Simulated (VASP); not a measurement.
# Mg (P6_3/mmc) in VASP: further runs

Mg is run at these levels: LDA; tasks: vibrations by perturbation theory, elastic constants.

Program: VASP 6.6.1. These are calculated values, not measurements. Logs are shortened: lines on timing, memory, paths and dates and some standing lists are left out, and cuts for length are marked.

**1. The cell of the first run**

The structure is hexagonal, space group P6_3/mmc (No. 194). Conventional cell: a = 3.177 Å, b = 3.177 Å, c = 10.319 Å, α = 90.00°, β = 90.00°, γ = 120.00°. Within 4.2 Å of Mg (site symmetry -6m2) lie 12 Mg at 3.17 to 3.18 Å. Mg (site symmetry -3m) has 12 Mg at 3.17 to 3.18 Å within 4.2 Å.

**2. Vibrations by perturbation theory, LDA**

Contents of INCAR:

```
SYSTEM = Mg
PREC = Accurate
ENCUT = 520
EDIFF = 1E-8
ISMEAR = -1
SIGMA = 0.05
LREAL = .False.
LASPH = .True.
NELM = 80
ALGO = Normal
ISIF = 2
LWAVE = .False.
LCHARG = .False.
NBANDS = 12
IBRION = 8
NSW = 1
```

Contents of KPOINTS:

```
Automatic mesh
0
Gamma
  7 7 3
  0 0 0
```

Contents of POSCAR:

```
Mg
1.0
    3.1768261656      0.0000000000      0.0000000000
   -1.5884130828      2.7512121628      0.0000000000
    0.0000000000      0.0000000000     10.3188620100
Mg
4
Direct
    0.6666666667      0.3333333333      0.7500000000
    0.0000000000      0.0000000000      0.5000000000
    0.3333333333      0.6666666667      0.2500000000
    0.0000000000      0.0000000000      0.0000000000
```

Potentials or basis: VASP PAW LDA potentials, release 64 (Mg).

On the command line:

```bash
cat potpaw_LDA.64/Mg/POTCAR > POTCAR
mpirun -np 1 vasp_std > vasp.out
```

OUTCAR:

```text
SYSTEM = Mg
   PREC = Accurate
   ENCUT = 520
   EDIFF = 1E-8
   ISMEAR = -1
   LREAL = .False.
   LASPH = .True.
   NELM = 80
   ISIF = 2
   IBRION = 8
   NSW = 1

 ion  position               nearest neighbor table
   1  0.667  0.333  0.750-   2 3.17   4 3.17   2 3.17   4 3.17   2 3.17   4 3.17
   2  0.000  0.000  0.500-   1 3.17   3 3.17   3 3.17   1 3.17   1 3.17   3 3.17
   3  0.333  0.667  0.250-   2 3.17   4 3.17   2 3.17   4 3.17   2 3.17   4 3.17
   4  0.000  0.000  0.000-   1 3.17   3 3.17   3 3.17   1 3.17   1 3.17   3 3.17

  LATTYP: Found a hexagonal cell.
 ALAT       =     3.1768261656
 C/A-ratio  =     3.2481670296

  Lattice vectors:

 A1 = (   3.1768261656,   0.0000000000,   0.0000000000)
 A2 = (  -1.5884130828,   2.7512121628,   0.0000000000)
 A3 = (   0.0000000000,   0.0000000000,  10.3188620100)

Analysis of symmetry for initial positions (statically):
=====================================================================
 Subroutine PRICEL returns:
 Original cell was already a primitive cell.

 Routine SETGRP: Setting up the symmetry group for a
 hexagonal supercell.

 Subroutine GETGRP returns: Found 24 space group operations
 (whereof 12 operations were pure point group operations)
 out of a pool of 24 trial point group operations.

The static configuration has the point symmetry D_3d.
 The point group associated with its full space group is D_6h.

Analysis of symmetry for dynamics (positions and initial velocities):
=====================================================================
 Subroutine PRICEL returns:
 Original cell was already a primitive cell.

 Routine SETGRP: Setting up the symmetry group for a
 hexagonal supercell.

 Subroutine GETGRP returns: Found 24 space group operations
 (whereof 12 operations were pure point group operations)
 out of a pool of 24 trial point group operations.

The dynamic configuration has the point symmetry D_3d.
 The point group associated with its full space group is D_6h.

 Subroutine INISYM returns: Found 24 space group operations
 (whereof 12 operations are pure point group operations),
 and found     1 'primitive' translations

----------------------------------------------------------------------------------------

                                     Primitive cell

  volume of cell :      90.1881

  direct lattice vectors                    reciprocal lattice vectors
     3.176826166  0.000000000  0.000000000     0.314779578  0.181738074  0.000000000
    -1.588413083  2.751212163  0.000000000     0.000000000  0.363476148  0.000000000
     0.000000000  0.000000000 10.318862010     0.000000000  0.000000000  0.096909911

  length of vectors
     3.176826166  3.176826166 10.318862010     0.363476148  0.363476148  0.096909911

  position of ions in fractional coordinates (direct lattice)
     0.666666667  0.333333333  0.750000000
     0.000000000  0.000000000  0.500000000
     0.333333333  0.666666667  0.250000000
     0.000000000  0.000000000  0.000000000

  ion indices of the primitive-cell ions
   primitive index   ion index
                 1           1
[... 127 lines left out ...]
      3      -3.0280      2.00000
      4       0.8826      2.00000
      5       1.2819      2.00000
      6       7.6138      0.00000
      7       7.6230      0.00000
      8      13.5815      0.00000
      9      13.5815      0.00000
     10      13.6205      0.00000
     11      13.6205      0.00000
     12      14.3559      0.00000
[... 213 lines left out ...]
      1       0.4646      2.00000
      2       0.9050      2.00000
      3       2.5407      1.43717
      4       2.9806      0.00077
      5       3.1101      0.00006
      6       3.5163      0.00000
      7       3.7718      0.00000
      8       4.1219      0.00000
      9       5.4930      0.00000
     10       5.5055      0.00000
     11       6.8139      0.00000
     12       6.8563      0.00000

------------------------ aborting loop because EDIFF is reached ----------------------------------------

  FORCE on cell =-STRESS in cart. coord.  units (eV):
  Direction    XX          YY          ZZ          XY          YZ          ZX
  --------------------------------------------------------------------------------------
  -------------------------------------------------------------------------------------
  Total       -1.2793749     -1.2793749     -0.3130549      0.0000000     -0.0000000      0.0000000
  in kB      -22.7278878    -22.7278878     -5.5613697      0.0000000     -0.0000000      0.0000000
  external PRESSURE =     -17.0057151 kB  Pullay stress =       0.0000000 kB

 VOLUME and BASIS-vectors are now :
 -----------------------------------------------------------------------------
  energy-cutoff  :      520.00
  volume of cell :       90.19
      direct lattice vectors                 reciprocal lattice vectors
     3.176826166  0.000000000  0.000000000     0.314779578  0.181738074  0.000000000
    -1.588413083  2.751212163  0.000000000     0.000000000  0.363476148  0.000000000
     0.000000000  0.000000000 10.318862010     0.000000000  0.000000000  0.096909911

 POSITION                                       TOTAL-FORCE (eV/Angst)
 -----------------------------------------------------------------------------------
      1.58841      0.91707      7.73915        -0.000000      0.000000      0.000000
      0.00000      0.00000      5.15943        -0.000000      0.000000     -0.000000
     -0.00000      1.83414      2.57972         0.000000     -0.000000     -0.000000
      0.00000      0.00000      0.00000        -0.000000      0.000000     -0.000000
 -----------------------------------------------------------------------------------
    total drift:                               -0.000000     -0.000000      0.000000

  FREE ENERGIE OF THE ION-ELECTRON SYSTEM (eV)
  ---------------------------------------------------
  free  energy   TOTEN  =        -7.2363150494 eV

  energy  without entropy=       -7.2247832035  energy(sigma->0) =       -7.23054913

[... ionic steps 2 to 3 ...]

--------------------------------------- Ionic step        4  -------------------------------------------

------------------------ aborting loop because EDIFF is reached ----------------------------------------
[... 11 lines left out ...]
[... ionic steps 8 to 8 ...]

--------------------------------------- Ionic step        9  -------------------------------------------

 Free energy of the ion-electron system (eV)
  ---------------------------------------------------
  ---------------------------------------------------
  free energy    TOTEN  =        -0.00560053 eV

  energy without entropy =       -0.00560053

------------------------ aborting loop because EDIFF is reached ----------------------------------------

 INTERNAL STRAIN TENSOR  FOR ION    2  DIRECTION 3   (eV/Angst):
 -----------------------------------------------------------------------------
     0.00282  0.00000  0.00000
    -0.00000  0.00282 -0.00000
     0.00000  0.00000 -0.00262

 INTERNAL STRAIN TENSOR FOR ION    4 for displacements in x,y,z  (eV/Angst):
          X           Y           Z          XY          YZ          ZX
  --------------------------------------------------------------------------------
  x     0.00000     0.00000     0.00000     0.00000     0.00000     0.00000
  y     0.00000     0.00000     0.00000     0.00000     0.00000     0.00000
  z     0.00000     0.00000     0.00000     0.00000     0.00000     0.00000

 SECOND DERIVATIVES (NOT SYMMETRIZED)
 ------------------------------------
               1X          1Y          1Z          2X          2Y          2Z          3X          3Y          3Z          4X          4Y          4Z
  1X    -0.641719    0.000000    0.000000    0.328997    0.000000    0.000000   -0.016275    0.000000    0.000000    0.328997    0.000000    0.000000
  1Y     0.000000   -0.641719    0.000000    0.000000    0.328997    0.000000    0.000000   -0.016275    0.000000    0.000000    0.328997    0.000000
  1Z    -0.000000   -0.000000   -3.109795    0.000000    0.000000    1.468897    0.000000   -0.000000    0.172002    0.000000    0.000000    1.468897
  2X     0.329067    0.000000    0.000000   -0.679171    0.000000    0.000000    0.329067    0.000000    0.000000    0.021037    0.000000    0.000000
  2Y     0.000000    0.329067    0.000000    0.000000   -0.679171    0.000000    0.000000    0.329067    0.000000    0.000000    0.021037    0.000000
  2Z     0.000000    0.000000    1.468949    0.000000    0.000000   -3.075764   -0.000000    0.000000    1.468949    0.000000    0.000000    0.137865
  3X    -0.016275    0.000000    0.000000    0.328997    0.000000    0.000000   -0.641719    0.000000    0.000000    0.328997    0.000000    0.000000
  3Y     0.000000   -0.016275    0.000000    0.000000    0.328997    0.000000    0.000000   -0.641719    0.000000    0.000000    0.328997    0.000000
  3Z     0.000000   -0.000000    0.172002    0.000000    0.000000    1.468897   -0.000000   -0.000000   -3.109795    0.000000    0.000000    1.468897
  4X     0.329067    0.000000    0.000000    0.021037    0.000000    0.000000    0.329067    0.000000    0.000000   -0.679171    0.000000    0.000000
  4Y     0.000000    0.329067    0.000000    0.000000    0.021037    0.000000    0.000000    0.329067    0.000000    0.000000   -0.679171    0.000000
  4Z     0.000000   -0.000000    1.468949   -0.000000    0.000000    0.137865   -0.000000   -0.000000    1.468949    0.000000   -0.000000   -3.075764

 Eigenvectors and eigenvalues of the dynamical matrix
 ----------------------------------------------------

   1 f  =    7.686567 THz    48.296124 2PiTHz  256.396270 cm-1    31.789072 meV
             X         Y         Z           dx          dy          dz
      1.588413  0.917071  7.739147     0.000000    0.000000   -0.499996
      0.000000  0.000000  5.159431    -0.000000   -0.000000    0.500004
     -0.000000  1.834141  2.579716     0.000000    0.000000   -0.499996
      0.000000  0.000000  0.000000    -0.000000   -0.000000    0.500004
[... 71 lines left out ...]
  12 f/i=    0.000193 THz     0.001210 2PiTHz    0.006426 cm-1     0.000797 meV
             X         Y         Z           dx          dy          dz
      1.588413  0.917071  7.739147     0.406936   -0.290568    0.000000
      0.000000  0.000000  5.159431     0.406893   -0.290537    0.000000
     -0.000000  1.834141  2.579716     0.406936   -0.290568    0.000000
      0.000000  0.000000  0.000000     0.406893   -0.290537    0.000000

--------------------------------------------------------------------------------------------------------

 ELASTIC MODULI CONTR FROM IONIC RELAXATION (kBar)
 Direction    XX          YY          ZZ          XY          YZ          ZX
 --------------------------------------------------------------------------------
 XX         -20.8837     20.8837     -0.0000     -0.0000      0.0000      0.0000
 YY          20.8837    -20.8837      0.0000      0.0000     -0.0000      0.0000
 ZZ          -0.0000      0.0000     -0.0000     -0.0000     -0.0000      0.0000
 XY          -0.0000      0.0000     -0.0000    -20.8837     -0.0000      0.0000
 YZ           0.0000     -0.0000     -0.0000     -0.0000     -0.0000      0.0000
 ZX           0.0000      0.0000      0.0000      0.0000      0.0000      0.0000
 --------------------------------------------------------------------------------
```

It took 3.6 min on 1 thread of Intel Xeon 8259CL, shared host; peak memory 0.26 GiB.

What came out:

| Item | Value |
| --- | --- |
| Highest phonon frequency at Γ | 256 cm⁻¹ |

Phonon frequencies in cm⁻¹ (negative: imaginary):
| q point | frequencies |
| --- | --- |
| (0.000, 0.000, 0.000) | 0 0 0 84 84 89 89 121 121 190 192 256 |

Caveat: the cell stands under pressure or tension, which shifts response properties.

**3. Elastic constants, LDA**

Contents of INCAR:

```
SYSTEM = Mg
PREC = Accurate ; ENCUT = 600
EDIFF = 1E-8 ; ISMEAR = -1
SIGMA = 0.05 ; LREAL = .FALSE.
LASPH = .TRUE. ; NELM = 100
ALGO = Normal ; ISIF = 3
LWAVE = .FALSE. ; LCHARG = .FALSE.
GGA = CA ; IBRION = 6
NFREE = 2 ; POTIM = 0.015
NSW = 1
```

Contents of KPOINTS:

```
Automatic mesh
0
G
  7 7 3
  0 0 0
```

POSCAR is that of step 2.

Potentials or basis: VASP PAW LDA potentials, release 64 (Mg).

On the command line:

```bash
cat potpaw_LDA.64/Mg/POTCAR > POTCAR
mpirun -np 1 vasp_std > vasp.out
```

It took 10 min on 1 thread of Intel Xeon Platinum 8175M at 2.50GHz (Skylake/Cascade Lake), shared host; peak memory 0.27 GiB.

Results (log left out):

```
Voigt bulk modulus            : 33 GPa
Highest phonon frequency at Γ : 256 cm⁻¹
```

Phonon frequencies in cm⁻¹ (negative: imaginary):
```
              q point                            frequencies
(0.000, 0.000, 0.000)  0 0 0 84 84 89 89 121 121 190 192 256
```

Elastic tensor in Voigt notation (GPa, in the Cartesian axes of the cell as first typed):
```
72 21  8  0  0  0
21 72  8  0  0  0
 8  8 81  0  0  0
 0  0  0 16  0  0
 0  0  0  0 16  0
 0  0  0  0  0 26
```

Clamped-ion elastic tensor (GPa):
```
74 19  8  0  0  0
19 74  8  0  0  0
 8  8 81  0  0  0
 0  0  0 16  0  0
 0  0  0  0 16  0
 0  0  0  0  0 28
```

On the elastic constants: the pressures along x, y and z are −2.3, −2.3 and −0.56 GPa, from OUTCAR's first "in kB" line. That line isn't among those quoted here. VASP's IBRION = 6 tables leave the pressure out of the nine constants of the upper-left block (C11, C12, …, C33). This is a convention, and it matters only for a stressed cell: the moduli and the test of stability need the slopes of stress against strain, which include it. So each of those nine had the mean of the pressures along its two axes added, and the others, such as C44, are unchanged. For a stress that isn't hydrostatic this is approximate, and the constants may still be off by about 1.7 GPa. That makes C11 72 GPa in place of 74, and the Voigt bulk modulus 33 GPa in place of 35.

Caveat: the cell is under stress, which shifts elastic constants.
